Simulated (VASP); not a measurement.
Write the native input for VASP 6.6.1 that does the following.

- Task: relaxation of shape and atoms at fixed volume
- Functional: r2SCAN
- Potentials or basis: VASP PAW PBE potentials, release 64 (Li_sv, H, S)
- Cutoff: 830 eV
- k mesh: 4 × 6 × 6
- Occupations: gaussian, width 0.02 eV
- Spin: no spin polarisation
- Dipole correction: no
- Further INCAR settings: ALGO = Normal; EDIFF = 1e-07; IBRION = 2; EDIFFG = -0.01; NSW = 50; ISIF = 4

The system is LiHS.

```xyz
6
Lattice="6.0496 0.0000 0.0000 0.0000 2.7719 2.7263 0.0000 -2.7719 2.7263" Properties=species:S:1:pos:R:3 pbc="T T T"
Li    3.0248    0.0000    2.7334
Li    0.0000    0.0000    2.7334
H     1.5124   -2.3808    3.0528
H     4.5372    2.3808    3.0528
S     4.5372    1.4591    4.0123
S     1.5124   -1.4591    4.0123
```

These files were run (other wordings do the same):

POSCAR

```
LiHS
1.0
    6.0496381861      0.0000000000      0.0000000000
    0.0000000000      2.7719409831      2.7263440139
    0.0000000000     -2.7719409831      2.7263440139
Li H S
2 2 2
Direct
    0.5000000000      0.5012848862      0.5012848862
    0.0000000000      0.5012848862      0.5012848862
    0.2500000000      0.1304163818      0.9893201767
    0.7500000000      0.9893201767      0.1304163818
    0.7500000000      0.9990315942      0.4726620748
    0.2500000000      0.4726620748      0.9990315942
```

INCAR.step1

```
PREC = Accurate
ENCUT = 830
ISMEAR = 0
SIGMA = 0.02
LREAL = False
LASPH = True
NELM = 120
GGA = PE
ALGO = Normal
EDIFF = 1E-5
LWAVE = True
LCHARG = False
GGA_COMPAT = False
IBRION = 2
ISIF = 3
EDIFFG = -0.005
NELMIN = 4
NSW = 100
```

INCAR.step2

```
PREC = Accurate
ENCUT = 830
EDIFF = 1E-7
ISMEAR = 0
SIGMA = 0.02
LREAL = False
LASPH = True
NELM = 120
ALGO = Normal
ISIF = 4
LWAVE = False
LCHARG = False
METAGGA = R2SCAN
LMIXTAU = True
IBRION = 2
NSW = 50
EDIFFG = -0.01
ISTART = 1
GGA_COMPAT = False
NELMIN = 4
```

KPOINTS

```
regular mesh
0
Gamma
  4 6 6
```

Potentials or basis: VASP PAW PBE potentials, release 64 (Li_sv, H, S).

Run with:

```console
$ cat potpaw_PBE.64/Li_sv/POTCAR potpaw_PBE.64/H/POTCAR potpaw_PBE.64/S/POTCAR > POTCAR
$ cp INCAR.step1 INCAR
$ mpirun -np 1 vasp_std > vasp.out
$ cp INCAR.step2 INCAR
$ mpirun -np 1 vasp_std > vasp.out
```

It gave:

```
Energy gained by relaxing    : 0.6 meV/atom
Ionic steps                  : 3
Pressure after relaxing      : 0.6 GPa
Largest force after relaxing : 0.008 eV/Å
Band gap on the k mesh       : 3.96 eV
```

Caveat: the PAW data sets were made with another functional, which shifts forces and pressure a little.

Wall time 52 min on 1 thread of Intel Xeon 8259CL (shared host), peak memory 0.39 GiB.
